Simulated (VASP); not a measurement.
A run of VASP 6.6.1:

File POSCAR:

```
Si18N24O
1.0
    7.6633883300      0.0000000000      0.0000000000
   -3.8316941700      6.6366889800      0.0000000000
    0.0000000000      0.0000000000      8.7784169900
Si N O
18 24 1
Direct
    0.2353670100      0.8336773900      0.2521056600
    0.4108360900      0.2382863900      0.0839400700
    0.8290559300      0.6013057800      0.0839756600
    0.1737478300      0.4063622200      0.2498794100
    0.5906423500      0.7678161300      0.2521120500
    0.7664409500      0.1752899300      0.0839475100
    0.2041841300      0.8293714800      0.5838719800
    0.4060852400      0.2427113400      0.4210846900
    0.8415797400      0.6119629100      0.4326642800
    0.1530782300      0.4329930300      0.5839036500
    0.5952213300      0.7758356000      0.5838836800
    0.7643962000      0.1803985900      0.4165447100
    0.2354829500      0.8337225100      0.9156579500
    0.4061578500      0.2427377100      0.7468191100
    0.8416721600      0.6118948200      0.7353541000
    0.1738056800      0.4063871100      0.9178703400
    0.5907057600      0.7677902000      0.9156244000
    0.7644391700      0.1803151800      0.7513638600
    0.3304637300      0.6686263000      0.2485145000
    0.6712681600      0.3393595600      0.0839801400
    0.9717874700      0.6803360900      0.2529627300
    0.3034288600      0.9764587500      0.0838799900
    0.6699842100      0.7041093800      0.0839203900
    0.3339804500      0.3069295900      0.2481958100
    0.0292876700      0.3302111500      0.0838720600
    0.6951536300      0.0304391000      0.2500311300
    0.3405000300      0.6865958300      0.5838364500
    0.6667043100      0.3429902300      0.4150892600
    0.9883433700      0.5692920500      0.5839734100
    0.3049404200      0.9794563200      0.4150671000
    0.6604802000      0.6951105100      0.4162306900
    0.3256147900      0.3134325800      0.5838984800
    0.0277626200      0.3189322500      0.4091287200
    0.7014327600      0.0387251500      0.5838976700
    0.3306061600      0.6686627700      0.9190602800
    0.6668109100      0.3429834400      0.7529777700
    0.9719168400      0.6802279000      0.9150173600
    0.3048261500      0.9794450600      0.7527468300
    0.6606476700      0.6951641600      0.7515740400
    0.3342350900      0.3071221000      0.9196384000
    0.0278185800      0.3186392300      0.7586578400
    0.6950780600      0.0303494700      0.9177872300
   -0.0275753300     -0.1533223100      0.5838874400
```

Contents of INCAR.step1:

```
SYSTEM = Si18N24O
PREC = Accurate ; ENCUT = 580
ISMEAR = -1 ; SIGMA = 0.01
LREAL = Auto ; LASPH = .TRUE.
NELM = 120 ; NELECT = 200.0
NBANDS = 126 ; GGA = PE
ALGO = Normal ; EDIFF = 1E-5
LWAVE = .TRUE. ; LCHARG = .FALSE.
GGA_COMPAT = .FALSE. ; ISYM = -1
```

Contents of INCAR.step2:

```
SYSTEM = Si18N24O
PREC = Accurate ; ENCUT = 580
EDIFF = 1E-6 ; ISMEAR = -1
SIGMA = 0.01 ; LREAL = Auto
LASPH = .TRUE. ; NELM = 120
ALGO = Normal ; ISIF = 2
LWAVE = .FALSE. ; LCHARG = .FALSE.
METAGGA = R2SCAN ; LMIXTAU = .TRUE.
NELECT = 200.0 ; NBANDS = 126
ISTART = 1 ; GGA_COMPAT = .FALSE.
ISYM = -1
```

File KPOINTS:

```
explicit points
1
Reciprocal
  0.25000000   0.25000000   0.25000000 1
```

Potentials or basis: VASP PAW PBE potentials, release 64 (Si, N, O).

Launch:

```console
$ cat potpaw_PBE.64/Si/POTCAR potpaw_PBE.64/N/POTCAR potpaw_PBE.64/O/POTCAR > POTCAR
$ cp INCAR.step1 INCAR
$ mpirun -np 1 vasp_std > vasp.out
$ cp INCAR.step2 INCAR
$ mpirun -np 1 vasp_std > vasp.out
```

Hardware: 1 thread of AMD EPYC 9R45 96-Core Processor (Zen 5), on a shared host.

Problem. How long does it take, and how much memory?

Solution. Wall time 4.9 min on 1 thread of AMD EPYC 9R45 96-Core Processor (Zen 5), on a shared host, peak memory 0.59 GiB. Counts: k points 1.
